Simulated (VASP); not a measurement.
Runs of VASP 6.6.1 on MgZnTe2. It takes space group R3m (No. 160, trigonal). Conventional cell: a = 4.438 Å, b = 4.438 Å, c = 21.915 Å, α = 90.00°, β = 90.00°, γ = 120.00°. Within 3.6 Å of Mg (site symmetry 3m) lie 4 Te at 2.75 to 2.80 Å. Zn (site symmetry 3m) has 4 Te at 2.65 to 2.70 Å within 3.5 Å. Within 3.5 Å of Te (site symmetry 3m) lie 1 Zn at 2.65 Å and 3 Mg at 2.75 Å. Te (site symmetry 3m) has 3 Zn at 2.70 Å and 1 Mg at 2.80 Å within 3.6 Å. 

| level | potentials or basis | k mesh | cutoff (eV) | smearing | grid for exact exchange (PRECFOCK) | share of exact exchange | screening parameter | gap on the mesh (eV) | pressure (GPa) | largest force (eV/Å) |
| --- | --- | --- | --- | --- | --- | --- | --- | --- | --- | --- |
| PBE | VASP PAW PBE potentials, release 64 (Mg, Zn, Te) | 4 × 4 × 4 | 600 | fermi-dirac 0.001 eV | - | - | - | 1.34 | 1.2 | 0.06 |
| PBE | VASP PAW PBE potentials, release 64 (Mg, Zn, Te) | 4 × 4 × 4 | 600 | gaussian 0.001 eV | - | - | - | 1.34 | 1.2 | 0.06 |
| HSE06 | VASP PAW PBE potentials, release 64 (Mg, Zn, Te) | 2 × 2 × 2 | 520 | gaussian 0.01 eV | Normal | 0.25 | 0.2079 1/Å | 2.30 | 2.1 | 0.22 |
| PBE | VASP PAW PBE potentials, release 64 (Mg, Zn, Te) | 4 × 4 × 4 | 600 | methfessel-paxton 0.2 eV | - | - | - | 1.34 | 1.2 | 0.06 |
| r2SCAN | VASP PAW PBE potentials, release 64 (Mg, Zn, Te) | 4 × 4 × 4 | 660 | gaussian 0.01 eV | - | - | - | 1.86 | 0.1 | 0.03 |
| LDA | VASP PAW LDA potentials, release 64 (Mg, Zn, Te) | 4 × 4 × 4 | 600 | gaussian 0.01 eV | - | - | - | (b) | -2.1 | 0.10 |
| PBE | VASP PAW PBE potentials, release 64 (Mg, Zn, Te) | 4 × 4 × 4 | 600 | fermi-dirac 0.2 eV | - | - | - | 1.34 | 1.2 | 0.06 |
| PBE | VASP PAW PBE potentials, release 64 (Mg, Zn, Te) | 4 × 4 × 4, shifted | 600 | gaussian 0.01 eV | - | - | - | (a) | 1.2 | 0.06 |
| PBE | VASP PAW PBE potentials, release 64 (Mg, Zn, Te) | 4 × 4 × 4 | 600 | gaussian 0.2 eV | - | - | - | 1.34 | 1.2 | 0.06 |

Alike in all rows: task single point; no spin polarisation; cell as given.

Task: Estimate the missing entries.

Result: (a) 1.57; (b) 1.16.

Caveats: some runs use coarse meshes; spin-orbit coupling is left out, which moves the levels of the heavy elements; the PAW data sets were made with another functional, which shifts forces and pressure a little (at least some runs); a shifted mesh leaves out Γ, where band edges can lie (at least some runs).

A k mesh can miss the band edges, and the runs leave out spin-orbit coupling on Te.

Wall times with 4 atoms in the input: LDA single point, 3.3 min; PBE single point (6 runs), 3.4 to 4.1 min each; HSE06 single point, 17 min; r2SCAN single point, 20 min. They ran on one MPI rank of Intel Xeon 8259CL. Launch command: `mpirun -np 1 vasp_std > vasp.out`. Each time covers all that its run computed. The hosts were shared with other jobs, which can slow a run.
